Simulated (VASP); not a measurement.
# Pb in VASP: notebook

The runs below take Pb through single point, with PBE.

All numbers are computed with VASP 6.6.1; they aren't measurements. Logs are shortened: lines on timing, memory, paths and dates and some standing lists are left out, and cuts for length are marked.

**1. The cell of the first run**

The cell holds a slab with vacuum, 4 atoms: a = 3.563 Å, b = 3.563 Å, c = 23.728 Å, α = 90.00°, β = 90.00°, γ = 120.00°.

**2. Single point, PBE**

INCAR reads:

```
PREC     = Accurate       # precision mode
ENCUT    = 400            # plane-wave cutoff, eV
EDIFF    = 1E-6           # SCF threshold, eV
ISMEAR   = 0              # smearing method
SIGMA    = 0.1            # smearing width, eV
LREAL    = False          # projectors in reciprocal space
LASPH    = True           # aspherical terms in the spheres
NELM     = 120            # most SCF steps
ALGO     = Normal         # electronic algorithm
ISIF     = 2              # what is computed and relaxed
LWAVE    = False          # write WAVECAR
LCHARG   = False          # write CHGCAR
LDIPOL   = True         
IDIPOL   = 3            
DIPOL    = 0.5 0.5 0.500
GGA      = PE             # functional
NBANDS   = 36             # bands
GGA_COMPAT= False        
NELMDL   = -8
```

KPOINTS reads:

```
Automatic mesh
0
Gamma
  12 12 1
```

POSCAR reads:

```
Pb
1.0
    3.5631737883      0.0000000000      0.0000000000
   -1.7815868942      3.0857990188      0.0000000000
    0.0000000000      0.0000000000     23.7279576463
Pb
4
Direct
    0.6666666667      0.3333333333      0.3160828299
    0.3333333333      0.6666666667      0.4386942766
    0.0000000000      0.0000000000      0.5613057234
    0.6666666667      0.3333333333      0.6839171701
```

Potentials or basis: VASP PAW PBE potentials, release 64 (Pb_d).

Command:

```
cat potpaw_PBE.64/Pb_d/POTCAR > POTCAR
mpirun -np 1 vasp_std > vasp.out
```

OUTCAR:

```text
PREC = Accurate
   ENCUT = 400
   EDIFF = 1E-6
   ISMEAR = 0
   LREAL = False
   LASPH = True
   NELM = 120
   ISIF = 2
   GGA = PE
   NELMDL = -8

 ion  position               nearest neighbor table
   1  0.667  0.333  0.316-   2 3.56   2 3.56   2 3.56
   2  0.333  0.667  0.439-   1 3.56   1 3.56   1 3.56   3 3.56   3 3.56   3 3.56
   3  0.000  0.000  0.561-   4 3.56   4 3.56   4 3.56   2 3.56   2 3.56   2 3.56
   4  0.667  0.333  0.684-   3 3.56   3 3.56   3 3.56

  LATTYP: Found a hexagonal cell.
 ALAT       =     3.5631737883
 C/A-ratio  =     6.6592198574

  Lattice vectors:

 A1 = (   3.5631737883,   0.0000000000,   0.0000000000)
 A2 = (  -1.7815868942,   3.0857990188,   0.0000000000)
 A3 = (   0.0000000000,   0.0000000000,  23.7279576463)

Analysis of symmetry for initial positions (statically):
=====================================================================
 Subroutine PRICEL returns:
 Original cell was already a primitive cell.

 Routine SETGRP: Setting up the symmetry group for a
 hexagonal supercell.

 Subroutine GETGRP returns: Found 12 space group operations
 (whereof  6 operations were pure point group operations)
 out of a pool of 24 trial point group operations.

The static configuration has the point symmetry C_3v.
 The point group associated with its full space group is D_3d.

Analysis of symmetry for dynamics (positions and initial velocities):
=====================================================================
 Subroutine PRICEL returns:
 Original cell was already a primitive cell.

 Routine SETGRP: Setting up the symmetry group for a
 hexagonal supercell.

 Subroutine GETGRP returns: Found 12 space group operations
 (whereof  6 operations were pure point group operations)
 out of a pool of 24 trial point group operations.

The dynamic configuration has the point symmetry C_3v.
 The point group associated with its full space group is D_3d.

 Subroutine INISYM returns: Found 12 space group operations
 (whereof  6 operations are pure point group operations),
 and found     1 'primitive' translations

----------------------------------------------------------------------------------------

                                     Primitive cell

  volume of cell :     260.8945

  direct lattice vectors                    reciprocal lattice vectors
     3.563173788  0.000000000  0.000000000     0.280648674  0.162032588  0.000000000
    -1.781586894  3.085799019  0.000000000     0.000000000  0.324065175  0.000000000
     0.000000000  0.000000000 23.727957646     0.000000000  0.000000000  0.042144377

  length of vectors
     3.563173788  3.563173788 23.727957646     0.324065175  0.324065175  0.042144377

  position of ions in fractional coordinates (direct lattice)
     0.666666667  0.333333333  0.316082830
     0.333333333  0.666666667  0.438694277
     0.000000000  0.000000000  0.561305723
     0.666666667  0.333333333  0.683917170

  ion indices of the primitive-cell ions
   primitive index   ion index
                 1           1
                 2           2
                 3           3
                 4           4

----------------------------------------------------------------------------------------

 KPOINTS: Automatic mesh

Automatic generation of k-mesh.
 Grid dimensions read from file:
 generate k-points for:   12   12    1

 Generating k-lattice:

  Cartesian coordinates                     Fractional coordinates (reciprocal lattice)
     0.023387390  0.013502716  0.000000000     0.083333333  0.000000000  0.000000000
     0.000000000  0.027005431  0.000000000     0.000000000  0.083333333  0.000000000
     0.000000000  0.000000000  0.042144377     0.000000000  0.000000000  1.000000000

  Length of vectors
     0.027005431  0.027005431  0.042144377

  Shift w.r.t. Gamma in fractional coordinates (k-lattice)
     0.000000000  0.000000000  0.000000000

 Subroutine IBZKPT returns following result:
 ===========================================

 Found     19 irreducible k-points:

 Following reciprocal coordinates:
            Coordinates               Weight
  0.000000  0.000000  0.000000      1.000000
  0.083333  0.000000  0.000000      6.000000
  0.166667  0.000000  0.000000      6.000000
  0.250000  0.000000  0.000000      6.000000
  0.333333  0.000000  0.000000      6.000000
  0.416667  0.000000  0.000000      6.000000
[... 11 lines left out ...]
  0.333333  0.250000  0.000000     12.000000
  0.333333  0.333333  0.000000      2.000000
   k-points           NKPTS =     19   k-points in BZ     NKDIM =     19   number of bands    NBANDS=     36
   number of dos      NEDOS =    301   number of ions     NIONS =      4
   total plane-waves  NPLWV =  92160
   dimension x,y,z NGX =    24 NGY =   24 NGZ =  160
   dimension x,y,z NGXF=    48 NGYF=   48 NGZF=  320
   ions per type =               4
   NGX,Y,Z   is equivalent  to a cutoff of  11.20, 11.20, 11.21 a.u.
   NGXF,Y,Z  is equivalent  to a cutoff of  22.40, 22.40, 22.42 a.u.
 SYSTEM =  unknown system
   PREC   = accura    normal or accurate (medium, high low for compatibility)
   ISTART =      0    job   : 0-new  1-cont  2-samecut
   ICHARG =      2    charge: 1-file 2-atom 10-const
   ISPIN  =      1    spin polarized calculation?
   LNONCOLLINEAR =      F non collinear calculations
   LSORBIT =      F    spin-orbit coupling
   LASPH  =      T    aspherical Exc in radial PAW
   ENCUT  =  400.0 eV  29.40 Ry    5.42 a.u.   5.81  5.81 38.69*2*pi/ulx,y,z
   NELM   =    120;   NELMIN=  2; NELMDL= -8     # of ELM steps
   EDIFF  = 0.1E-05   stopping-criterion for ELM
   LREAL  =      F    real-space projection
[... 7 lines left out ...]
   TEBEG  =    0.0;   TEEND  =   0.0 temperature during run
   PSTRESS=    0.0 pullay stress
   NELECT =      56.0000    total number of electrons
   NUPDOWN=      -1.0000    fix difference up-down
   EMIN   =  10.00;   EMAX   =-10.00  energy-range for DOS
   EFERMI =   0.00;   METHOD = LEGACY
   ISMEAR =     0;   SIGMA  =   0.10  broadening in eV -4-tet -1-fermi 0-gaus
   EFERMI_NEDOS =   21; number of points for ismear=-14 and -15
   IALGO  =     38    algorithm
   IMIX   =      4    mixing-type and parameters
     AMIX     =   0.40;   BMIX     =  1.00
     AMIX_MAG =   1.60;   BMIX_MAG =  1.00
  volume/ion in A,a.u.               =      65.22       440.15
  Fermi-wavevector in a.u.,A,eV,Ry     =   0.980203  1.852314 13.072438  0.960797
  Thomas-Fermi vector in A             =   2.111115
   LORBIT       =      0    0 simple, 1 ext, 2 COOP (PROOUT), +10 PAW based schemes
   GGA     = PE    functional components
   LHFCALC =     F    Hartree Fock is set to
   AEXX    =    0.0000 exact exchange contribution
   IVDW    =     0    specifies the selected vdW correction
   LEPSILON=     F    determine dielectric tensor
   LRPA    =     F    only Hartree local field effects (RPA)
 non-spin polarized calculation
 Gauss-broadening in eV      SIGMA  =   0.10
  energy-cutoff  :      400.00
  volume of cell :      260.89
 maximum number of plane-waves:      4772
 NGX is ok and might be reduce to    24

 number of electron      55.9999995 magnetization

 dipolmoment           0.000000      0.000000     -0.000000 electrons x Angstroem

 Free energy of the ion-electron system (eV)
  ---------------------------------------------------
  ext. energy  EPLUGINS =         0.00000000
  ---------------------------------------------------
  free energy    TOTEN  =       -13.89350281 eV

  energy without entropy =      -13.87722729  energy(sigma->0) =      -13.88536505

 E-fermi :   1.3333     XC(G=0):  -5.4955

 val. band max:        1.3044305479   @ k =   0.4167   0.0000   0.0000
 cond. band min:       1.3713438320   @ k =   0.3333   0.2500   0.0000
 fundamental gap:      0.0669132841
 Fermi energy:         1.3332972984

 k-point     1 :       0.0000    0.0000    0.0000
  band No.  band energies     occupation
      1     -15.6715      2.00000
      2     -15.6700      2.00000
      3     -15.6540      2.00000
      4     -15.6461      2.00000
      5     -15.6402      2.00000
      6     -15.6402      2.00000
[... 28 lines left out ...]
     35       7.3159      0.00000
     36       7.8780      0.00000

 k-point     2 :       0.0833    0.0000    0.0000
  band No.  band energies     occupation
      1     -15.6682      2.00000
      2     -15.6667      2.00000
      3     -15.6554      2.00000
      4     -15.6449      2.00000
      5     -15.6368      2.00000
      6     -15.6329      2.00000
[... 28 lines left out ...]
     35       6.8688      0.00000
     36       6.9622      0.00000

 k-point     3 :       0.1667    0.0000    0.0000
  band No.  band energies     occupation
      1     -15.6868      2.00000
      2     -15.6715      2.00000
      3     -15.6490      2.00000
      4     -15.6376      2.00000
      5     -15.6275      2.00000
      6     -15.6221      2.00000
[... 28 lines left out ...]
     35       6.2297      0.00000
     36       6.4791      0.00000
[... 547 lines left out ...]
 k-point    18 :       0.3333    0.2500    0.0000
  band No.  band energies     occupation
      1     -15.6916      2.00000
      2     -15.6666      2.00000
      3     -15.6513      2.00000
      4     -15.6314      2.00000
      5     -15.6241      2.00000
      6     -15.6154      2.00000
[... 28 lines left out ...]
     35       4.1496      0.00000
     36       4.9161      0.00000

 k-point    19 :       0.3333    0.3333    0.0000
  band No.  band energies     occupation
      1     -15.6729      2.00000
      2     -15.6701      2.00000
      3     -15.6701      2.00000
      4     -15.6194      2.00000
      5     -15.6194      2.00000
      6     -15.5930      2.00000
[... 28 lines left out ...]
     35       4.0615      0.00000
     36       4.2332      0.00000

------------------------ aborting loop because EDIFF is reached ----------------------------------------

 vacuum level on the upper side and lower side of the slab       (xc-potential included)        -0.143        -0.143

  FORCE on cell =-STRESS in cart. coord.  units (eV):
  Direction    XX          YY          ZZ          XY          YZ          ZX
  --------------------------------------------------------------------------------------
  -------------------------------------------------------------------------------------
  Total       -1.2399339     -1.2399339     -1.0060996      0.0000000     -0.0000000      0.0000000
  in kB       -7.6145475     -7.6145475     -6.1785501      0.0000000     -0.0000000      0.0000000
  external PRESSURE =      -7.1358817 kB  Pullay stress =       0.0000000 kB

 VOLUME and BASIS-vectors are now :
 -----------------------------------------------------------------------------
  energy-cutoff  :      400.00
  volume of cell :      260.89
      direct lattice vectors                 reciprocal lattice vectors
     3.563173788  0.000000000  0.000000000     0.280648674  0.162032588  0.000000000
    -1.781586894  3.085799019  0.000000000     0.000000000  0.324065175  0.000000000
     0.000000000  0.000000000 23.727957646     0.000000000  0.000000000  0.042144377

 POSITION                                       TOTAL-FORCE (eV/Angst)
 -----------------------------------------------------------------------------------
      1.78159      1.02860      7.50000        -0.000000     -0.000000      0.194623
     -0.00000      2.05720     10.40932        -0.000000      0.000000     -0.258879
      0.00000      0.00000     13.31864         0.000000     -0.000000      0.258879
      1.78159      1.02860     16.22796         0.000000      0.000000     -0.194623
 -----------------------------------------------------------------------------------
    total drift:                               -0.000000      0.000000     -0.000000

  FREE ENERGIE OF THE ION-ELECTRON SYSTEM (eV)
  ---------------------------------------------------
  free  energy   TOTEN  =       -13.8935028087 eV

  energy  without entropy=      -13.8772272850  energy(sigma->0) =      -13.88536505

 vacuum level on the upper side and lower side of the slab         5.030         5.030
```

Wall time 3.4 min (1 thread of Intel Xeon 8481C, shared host); peak memory 0.32 GiB.

What came out:

| Property | Result |
| --- | --- |
| Free energy | -13.8935 eV |
| Largest force | 0.259 eV/Å |
| Band gap on the k mesh | zero (bands 28 and 29 overlap by 4.31 eV) |

Forces on the atoms (eV/Å):
```
Pb   0.000  0.000  0.195
Pb   0.000  0.000 -0.259
Pb   0.000  0.000  0.259
Pb   0.000  0.000 -0.195
```

Caveat: spin-orbit coupling is left out, which moves the levels of the heavy elements.

**3. Single point, PBE**

INCAR reads:

```
SYSTEM = Pb
ALGO = Normal
DIPOL = 0.5 0.5 0.500
EDIFF = 1E-6
ENCUT = 400
GGA = PE
GGA_COMPAT = .False.
IDIPOL = 3
ISIF = 2
ISMEAR = 0
LASPH = .True.
LCHARG = .False.
LDIPOL = .True.
LREAL = .False.
LWAVE = .False.
NBANDS = 36
NELM = 120
NELMDL = -8
PREC = Accurate
SIGMA = 0.1
```

KPOINTS reads:

```
k-points
0
Gamma
  12 12 1
  0 0 0
```

POSCAR reads:

```
Pb
1.0
    3.5631737883      0.0000000000      0.0000000000
   -1.7815868942      3.0857990188      0.0000000000
    0.0000000000      0.0000000000     23.7279576463
Pb
4
Direct
    0.6666666667      0.3333333333      0.3195778302
    0.3333333333      0.6666666667      0.4361786460
    0.0000000000      0.0000000000      0.5638213540
    0.6666666667      0.3333333333      0.6804221697
```

Potentials or basis: VASP PAW PBE potentials, release 64 (Pb_d).

Command:

```
cat potpaw_PBE.64/Pb_d/POTCAR > POTCAR
mpirun -np 1 vasp_std > vasp.out
```

It took 3 min on 1 thread of Intel Xeon 8481C, shared host; peak memory 0.32 GiB.

The run converged. Its results:

| Quantity | Value |
| --- | --- |
| Free energy | -13.9257 eV |
| Largest force | 0.012 eV/Å |
| Band gap on the k mesh | zero (bands 28 and 29 overlap by 4.48 eV) |

Forces in eV/Å, atoms in the order of the input:
```
Pb   0.000  0.000 -0.012
Pb   0.000  0.000  0.006
Pb   0.000  0.000 -0.006
Pb   0.000  0.000  0.012
```

Levels at points of the mesh, in eV from the Fermi level:
| k point | band 26 | band 27 | band 28 | band 29 | band 30 | band 31 |
| --- | --- | --- | --- | --- | --- | --- |
| (0.00, 0.00, 0.00) | -1.36 | 1.22 | 3.07 | 3.63 | 4.84 | 5.04 |
| (0.50, 0.00, 0.00) | -2.86 | -2.57 | -2.05 | 0.82 | 1.35 | 2.13 |

Caveat: spin-orbit coupling is left out, which moves the levels of the heavy elements.

The gap in the log of VASP goes by the Fermi energy; the results here count the filled bands.